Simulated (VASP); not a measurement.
# Fe (Fm-3m) in VASP: notebook

Fe is run at these levels: revPBE; tasks: single point.

Program: VASP 6.6.1. These are calculated values, not measurements. Logs are shortened: lines on timing, memory, paths and dates and some standing lists are left out, and cuts for length are marked.

**1. The cell of the first run**

Symmetry: Fm-3m, No. 225, cubic system. The conventional cell has a = 3.514 Å, b = 3.514 Å, c = 3.514 Å, α = 90.00°, β = 90.00°, γ = 90.00°. Fe (site symmetry m-3m) has 12 Fe at 2.49 Å within 3.3 Å.

**2. Single point, revPBE (volume scaled by 1.04)**

File INCAR:

```
ALGO     = Normal         # electronic algorithm
EDIFF    = 1E-6           # SCF threshold, eV
ENCUT    = 520            # plane-wave cutoff, eV
GGA      = RE             # functional
ISIF     = 2              # what is computed and relaxed
ISMEAR   = -1             # smearing method
LASPH    = True           # aspherical terms in the spheres
LCHARG   = False          # write CHGCAR
LREAL    = False          # projectors in reciprocal space
LWAVE    = False          # write WAVECAR
NBANDS   = 10             # bands
NELM     = 100            # most SCF steps
PREC     = Accurate       # precision mode
SIGMA    = 0.1            # smearing width, eV
```

File KPOINTS:

```
k-points
0
Gamma
  17 17 17
```

File POSCAR:

```
Fe
1.0
    0.0000000000      1.7571982526      1.7571982526
    1.7571982526      0.0000000000      1.7571982526
    1.7571982526      1.7571982526      0.0000000000
Fe
1
Direct
    0.0000000000      0.0000000000      0.0000000000
```

Potentials or basis: VASP PAW PBE potentials, release 64 (Fe).

Started as:

```console
$ cat potpaw_PBE.64/Fe/POTCAR > POTCAR
$ mpirun -np 1 vasp_std > vasp.out
```

OUTCAR:

```text
EDIFF = 1E-6
   ENCUT = 520
   GGA = RE
   ISIF = 2
   ISMEAR = -1
   LASPH = True
   LREAL = False
   NELM = 100
   PREC = Accurate

 ion  position               nearest neighbor table
   1  0.000  0.000  0.000-

  LATTYP: Found a face centered cubic cell.
 ALAT       =     3.5143965052

  Lattice vectors:

 A1 = (   0.0000000000,   1.7571982526,   1.7571982526)
 A2 = (   1.7571982526,   0.0000000000,   1.7571982526)
 A3 = (   1.7571982526,   1.7571982526,   0.0000000000)

Analysis of symmetry for initial positions (statically):
=====================================================================
 Subroutine PRICEL returns:
 Original cell was already a primitive cell.

 Routine SETGRP: Setting up the symmetry group for a
 face centered cubic supercell.

 Subroutine GETGRP returns: Found 48 space group operations
[... 9 lines left out ...]

 Routine SETGRP: Setting up the symmetry group for a
 face centered cubic supercell.

 Subroutine GETGRP returns: Found 48 space group operations
[... 11 lines left out ...]
                                     Primitive cell

  volume of cell :      10.8516

  direct lattice vectors                    reciprocal lattice vectors
     0.000000000  1.757198253  1.757198253    -0.284543875  0.284543875  0.284543875
     1.757198253  0.000000000  1.757198253     0.284543875 -0.284543875  0.284543875
     1.757198253  1.757198253  0.000000000     0.284543875  0.284543875 -0.284543875

  length of vectors
     2.485053601  2.485053601  2.485053601     0.492844449  0.492844449  0.492844449

  position of ions in fractional coordinates (direct lattice)
     0.000000000  0.000000000  0.000000000

  ion indices of the primitive-cell ions
   primitive index   ion index
                 1           1

----------------------------------------------------------------------------------------

 KPOINTS: k-points

Automatic generation of k-mesh.
 Grid dimensions read from file:
 generate k-points for:   17   17   17

 Generating k-lattice:

  Cartesian coordinates                     Fractional coordinates (reciprocal lattice)
    -0.016737875  0.016737875  0.016737875     0.058823529  0.000000000  0.000000000
     0.016737875 -0.016737875  0.016737875     0.000000000  0.058823529  0.000000000
     0.016737875  0.016737875 -0.016737875     0.000000000  0.000000000  0.058823529

  Length of vectors
     0.028990850  0.028990850  0.028990850

  Shift w.r.t. Gamma in fractional coordinates (k-lattice)
     0.000000000  0.000000000  0.000000000

 Subroutine IBZKPT returns following result:
 ===========================================

 Found    165 irreducible k-points:

 Following reciprocal coordinates:
            Coordinates               Weight
  0.000000  0.000000  0.000000      1.000000
  0.058824  0.000000  0.000000      8.000000
  0.117647  0.000000  0.000000      8.000000
  0.176471  0.000000  0.000000      8.000000
  0.235294  0.000000  0.000000      8.000000
  0.294118  0.000000  0.000000      8.000000
[... 16 lines left out ...]
 -0.176471  0.058824  0.000000     24.000000
 -0.117647  0.058824  0.000000     24.000000
 [... further k-points ...]
   k-points           NKPTS =    165   k-points in BZ     NKDIM =    165   number of bands    NBANDS=     10
   number of dos      NEDOS =    301   number of ions     NIONS =      1
   total plane-waves  NPLWV =   5832
   dimension x,y,z NGX =    18 NGY =   18 NGZ =   18
   dimension x,y,z NGXF=    36 NGYF=   36 NGZF=   36
   ions per type =               1
   NGX,Y,Z   is equivalent  to a cutoff of  12.04, 12.04, 12.04 a.u.
   NGXF,Y,Z  is equivalent  to a cutoff of  24.08, 24.08, 24.08 a.u.
 SYSTEM =  unknown system
   PREC   = accura    normal or accurate (medium, high low for compatibility)
   ISTART =      0    job   : 0-new  1-cont  2-samecut
   ICHARG =      2    charge: 1-file 2-atom 10-const
   ISPIN  =      1    spin polarized calculation?
   LNONCOLLINEAR =      F non collinear calculations
   LSORBIT =      F    spin-orbit coupling
   LASPH  =      T    aspherical Exc in radial PAW
   ENCUT  =  520.0 eV  38.22 Ry    6.18 a.u.   4.62  4.62  4.62*2*pi/ulx,y,z
   NELM   =    100;   NELMIN=  2; NELMDL= -5     # of ELM steps
   EDIFF  = 0.1E-05   stopping-criterion for ELM
   LREAL  =      F    real-space projection
   EDIFFG = 0.1E-04   stopping-criterion for IOM
   NSW    =      0    number of steps for IOM
   IBRION =     -1    ionic relax: 0-MD 1-quasi-New 2-CG
   NFREE  =      0    steps in history (QN), initial steepest desc. (CG)
   ISIF   =      2    stress and relaxation
   ISYM   =      2    0-nonsym 1-usesym 2-fastsym
   POTIM  = 0.5000    time-step for ionic-motion
   TEBEG  =    0.0;   TEEND  =   0.0 temperature during run
   PSTRESS=    0.0 pullay stress
   NELECT =       8.0000    total number of electrons
   NUPDOWN=      -1.0000    fix difference up-down
   EMIN   =  10.00;   EMAX   =-10.00  energy-range for DOS
   EFERMI =   0.00;   METHOD = LEGACY
   ISMEAR =    -1;   SIGMA  =   0.10  broadening in eV -4-tet -1-fermi 0-gaus
   EFERMI_NEDOS =   21; number of points for ismear=-14 and -15
   IALGO  =     38    algorithm
   IMIX   =      4    mixing-type and parameters
     AMIX     =   0.40;   BMIX     =  1.00
     AMIX_MAG =   1.60;   BMIX_MAG =  1.00
  volume/ion in A,a.u.               =      10.85        73.23
  Fermi-wavevector in a.u.,A,eV,Ry     =   1.478907  2.794728 29.758181  2.187165
  Thomas-Fermi vector in A             =   2.593130
   LORBIT       =      0    0 simple, 1 ext, 2 COOP (PROOUT), +10 PAW based schemes
   GGA     = RE    functional components
   LHFCALC =     F    Hartree Fock is set to
   AEXX    =    0.0000 exact exchange contribution
   IVDW    =     0    specifies the selected vdW correction
   LEPSILON=     F    determine dielectric tensor
   LRPA    =     F    only Hartree local field effects (RPA)
 non-spin polarized calculation
  energy-cutoff  :      520.00
  volume of cell :       10.85
 maximum number of plane-waves:       303
   NGX =  9   NGY =  9   NGZ =  9

 number of electron       7.9999996 magnetization

 Free energy of the ion-electron system (eV)
  ---------------------------------------------------
  ext. energy  EPLUGINS =         0.00000000
  ---------------------------------------------------
  free energy    TOTEN  =        -7.64694142 eV

  energy without entropy =       -7.58227773  energy(sigma->0) =       -7.61460958

 E-fermi :   6.2585     XC(G=0): -13.3661

 val. band max:        6.2547517313   @ k =   0.2941   0.1176   0.0000
 cond. band min:       6.2662088671   @ k =   0.1765   0.0588   0.0000
 fundamental gap:      0.0114571357
 Fermi energy:         6.2585091147

 k-point     1 :       0.0000    0.0000    0.0000
  band No.  band energies     occupation
      1      -2.2462      2.00000
      2       4.7662      2.00000
      3       4.7662      2.00000
      4       4.7662      2.00000
      5       6.1844      1.35427
      6       6.1844      1.35427
      7      29.0448      0.00000
      8      34.1696      0.00000
      9      34.1696      0.00000
     10      34.1696      0.00000

 k-point     2 :       0.0588    0.0000    0.0000
  band No.  band energies     occupation
      1      -2.1054      2.00000
      2       4.7156      2.00000
      3       4.8059      2.00000
      4       4.8059      2.00000
      5       6.1656      1.43388
      6       6.1656      1.43388
      7      28.8612      0.00000
      8      32.5135      0.00000
      9      33.9775      0.00000
     10      33.9775      0.00000

 k-point     3 :       0.1176    0.0000    0.0000
  band No.  band energies     occupation
      1      -1.6921      2.00000
      2       4.5800      2.00000
      3       4.9065      2.00000
      4       4.9065      2.00000
      5       6.1277      1.57446
      6       6.1277      1.57446
      7      27.7265      0.00000
      8      30.7405      0.00000
      9      33.5722      0.00000
     10      33.5722      0.00000

 k-point     4 :       0.1765    0.0000    0.0000
  band No.  band energies     occupation
      1      -1.0381      2.00000
      2       4.4082      2.00000
      3       5.0079      1.99999
      4       5.0079      1.99999
      5       6.1310      1.56330
      6       6.1310      1.56330
      7      25.3216      0.00000
      8      30.0578      0.00000
      9      33.1590      0.00000
     10      33.1590      0.00000

 k-point     5 :       0.2353    0.0000    0.0000
  band No.  band energies     occupation
      1      -0.2123      2.00000
      2       4.2847      2.00000
      3       5.0281      1.99999
      4       5.0281      1.99999
      5       6.2530      1.02757
      6       6.2530      1.02757
      7      22.6170      0.00000
      8      29.5361      0.00000
      9      32.8148      0.00000
     10      32.8148      0.00000

 k-point     6 :       0.2941    0.0000    0.0000
  band No.  band energies     occupation
      1       0.6438      2.00000
      2       4.3493      2.00000
      3       4.9539      2.00000
      4       4.9539      2.00000
      5       6.4939      0.17349
      6       6.4939      0.17349
      7      19.9815      0.00000
      8      28.9388      0.00000
      9      32.5556      0.00000
     10      32.5556      0.00000
[... 183 lines left out ...]
 k-point    21 :      -0.2941    0.0588    0.0000
  band No.  band energies     occupation
      1       1.0005      2.00000
      2       4.3438      2.00000
      3       4.8773      2.00000
      4       4.9717      1.99999
      5       6.4014      0.38642
      6       6.8912      0.00357
      7      19.2182      0.00000
      8      27.8742      0.00000
      9      31.2942      0.00000
     10      34.5030      0.00000

 k-point    22 :      -0.2353    0.0588    0.0000
  band No.  band energies     occupation
      1       0.1880      2.00000
      2       4.2045      2.00000
      3       4.9903      1.99999
      4       5.0753      1.99999
      5       6.1146      1.61652
      6       6.5816      0.07603
      7      21.8055      0.00000
      8      28.2919      0.00000
      9      31.8889      0.00000
     10      34.6215      0.00000

 k-point    23 :      -0.1765    0.0588    0.0000
  band No.  band energies     occupation
      1      -0.6631      2.00000
      2       4.2947      2.00000
      3       5.0361      1.99999
      4       5.0870      1.99998
      5       5.9626      1.90141
      6       6.3529      0.56032
      7      24.5092      0.00000
      8      28.7692      0.00000
      9      32.4296      0.00000
     10      34.7437      0.00000

 k-point    24 :      -0.1176    0.0588    0.0000
  band No.  band energies     occupation
      1      -1.3794      2.00000
      2       4.4650      2.00000
      3       4.9825      1.99999
      4       4.9858      1.99999
      5       5.9834      1.87990
      6       6.2388      1.09817
      7      27.0634      0.00000
      8      29.4448      0.00000
      9      32.7030      0.00000
     10      34.8418      0.00000

 [... further k-points ...]

------------------------ aborting loop because EDIFF is reached ----------------------------------------

  FORCE on cell =-STRESS in cart. coord.  units (eV):
  Direction    XX          YY          ZZ          XY          YZ          ZX
  --------------------------------------------------------------------------------------
  -------------------------------------------------------------------------------------
  Total       -0.6699273     -0.6699273     -0.6699273     -0.0000000     -0.0000000      0.0000000
  in kB      -98.9113179    -98.9113179    -98.9113179     -0.0000000     -0.0000000      0.0000000
  external PRESSURE =     -98.9113179 kB  Pullay stress =       0.0000000 kB

 VOLUME and BASIS-vectors are now :
 -----------------------------------------------------------------------------
  energy-cutoff  :      520.00
  volume of cell :       10.85
      direct lattice vectors                 reciprocal lattice vectors
     0.000000000  1.757198253  1.757198253    -0.284543875  0.284543875  0.284543875
     1.757198253  0.000000000  1.757198253     0.284543875 -0.284543875  0.284543875
     1.757198253  1.757198253  0.000000000     0.284543875  0.284543875 -0.284543875

 POSITION                                       TOTAL-FORCE (eV/Angst)
 -----------------------------------------------------------------------------------
      0.00000      0.00000      0.00000        -0.000000     -0.000000      0.000000
 -----------------------------------------------------------------------------------
    total drift:                                0.000000     -0.000000     -0.000000

  FREE ENERGIE OF THE ION-ELECTRON SYSTEM (eV)
  ---------------------------------------------------
  free  energy   TOTEN  =        -7.6469414210 eV

  energy  without entropy=       -7.5822777311  energy(sigma->0) =       -7.61460958
```

Wall time 7.7 s (1 thread of Intel Xeon Platinum 8559C (Emerald Rapids), shared host); peak memory 0.13 GiB.

What came out:

```yaml
Free_energy: -7.6469 eV
Pressure: -9.9 GPa
Band_gap_on_the_k_mesh: zero (band 4 reaches 7.38 eV, above the bottom of band 5 at 5.56 eV)
```

Caveat: the PAW data sets were made with another functional, which shifts forces and pressure a little; the run has no spin polarisation.

**3. Single point, revPBE (volume scaled by 1.08)**

File INCAR:

```
  PREC = Accurate
  ENCUT = 520
  EDIFF = 1E-6
  ISMEAR = -1
  SIGMA = 0.1
  LREAL = F
  LASPH = T
  NELM = 80
  ALGO = Normal
  ISIF = 2
  LWAVE = F
  LCHARG = F
  GGA = RE
  NBANDS = 10
```

File KPOINTS:

```
Automatic mesh
0
Gamma
  17 17 17
```

File POSCAR:

```
Fe
1.0
    0.0000000000      1.7794436300      1.7794436300
    1.7794436300      0.0000000000      1.7794436300
    1.7794436300      1.7794436300      0.0000000000
Fe
1
Direct
    0.0000000000      0.0000000000      0.0000000000
```

Potentials or basis: VASP PAW PBE potentials, release 64 (Fe).

Started as:

```console
$ cat potpaw_PBE.64/Fe/POTCAR > POTCAR
$ mpirun -np 1 vasp_std > vasp.out
```

OUTCAR:

```text
PREC = Accurate
   ENCUT = 520
   EDIFF = 1E-6
   ISMEAR = -1
   LREAL = F
   LASPH = T
   NELM = 80
   ISIF = 2
   GGA = RE

 ion  position               nearest neighbor table
   1  0.000  0.000  0.000-

  LATTYP: Found a face centered cubic cell.
 ALAT       =     3.5588872600

  Lattice vectors:

 A1 = (   0.0000000000,   1.7794436300,   1.7794436300)
 A2 = (   1.7794436300,   0.0000000000,   1.7794436300)
 A3 = (   1.7794436300,   1.7794436300,   0.0000000000)

[... 488 lines left out ...]
     10      33.8352      0.00000

 [... further k-points ...]

------------------------ aborting loop because EDIFF is reached ----------------------------------------

  FORCE on cell =-STRESS in cart. coord.  units (eV):
  Direction    XX          YY          ZZ          XY          YZ          ZX
  --------------------------------------------------------------------------------------
  -------------------------------------------------------------------------------------
  Total       -1.2241922     -1.2241922     -1.2241922     -0.0000000      0.0000000     -0.0000000
  in kB     -174.0513906   -174.0513906   -174.0513906     -0.0000000      0.0000000     -0.0000000
  external PRESSURE =    -174.0513906 kB  Pullay stress =       0.0000000 kB

 VOLUME and BASIS-vectors are now :
 -----------------------------------------------------------------------------
  energy-cutoff  :      520.00
  volume of cell :       11.27
      direct lattice vectors                 reciprocal lattice vectors
     0.000000000  1.779443630  1.779443630    -0.280986704  0.280986704  0.280986704
     1.779443630  0.000000000  1.779443630     0.280986704 -0.280986704  0.280986704
     1.779443630  1.779443630  0.000000000     0.280986704  0.280986704 -0.280986704

 POSITION                                       TOTAL-FORCE (eV/Angst)
 -----------------------------------------------------------------------------------
      0.00000      0.00000      0.00000        -0.000000     -0.000000     -0.000000
 -----------------------------------------------------------------------------------
    total drift:                                0.000000      0.000000      0.000000

  FREE ENERGIE OF THE ION-ELECTRON SYSTEM (eV)
  ---------------------------------------------------
  free  energy   TOTEN  =        -7.6109636729 eV

  energy  without entropy=       -7.5427762972  energy(sigma->0) =       -7.57686999
```

stdout:

```text
POSCAR found type information on POSCAR Fe
 POSCAR found :  1 types and       1 ions
 scaLAPACK will be used
 -----------------------------------------------------------------------------
|                                                                             |
|                                                                             |
|     You enforced a specific xc type in the INCAR file but a different       |
|     I HOPE YOU KNOW WHAT YOU ARE DOING!                                     |
|                                                                             |
 -----------------------------------------------------------------------------

 LDA part: xc-table for (Slater+PW92), standard interpolation
 POSCAR, INCAR and KPOINTS ok, starting setup
 FFT: planning ... GRIDC
 FFT: planning ... GRID_SOFT
 FFT: planning ... GRID
 WAVECAR not read
 entering main loop
```

It took 8.7 s on 1 thread of Intel Xeon Platinum 8559C (Emerald Rapids), shared host; peak memory 0.13 GiB.

Results:

| Item | Value |
| --- | --- |
| Free energy | -7.6110 eV |
| Pressure | -17.4 GPa |
| Band gap on the k mesh | zero (band 4 reaches 6.93 eV, above the bottom of band 5 at 5.21 eV) |

Levels at points of the mesh, in eV from the Fermi level:
```csv
k point,band 1,band 2,band 3,band 4,band 5,band 6,band 7,band 8,band 9
"(0.00, 0.00, 0.00)",-8.29,-1.41,-1.41,-1.41,-0.07,-0.07,22.47,27.33,27.33
```

Caveat: the PAW data sets were made with another functional, which shifts forces and pressure a little; the run has no spin polarisation. Spin polarisation is off, so any magnetic state and its effect on volume and gap are missing.
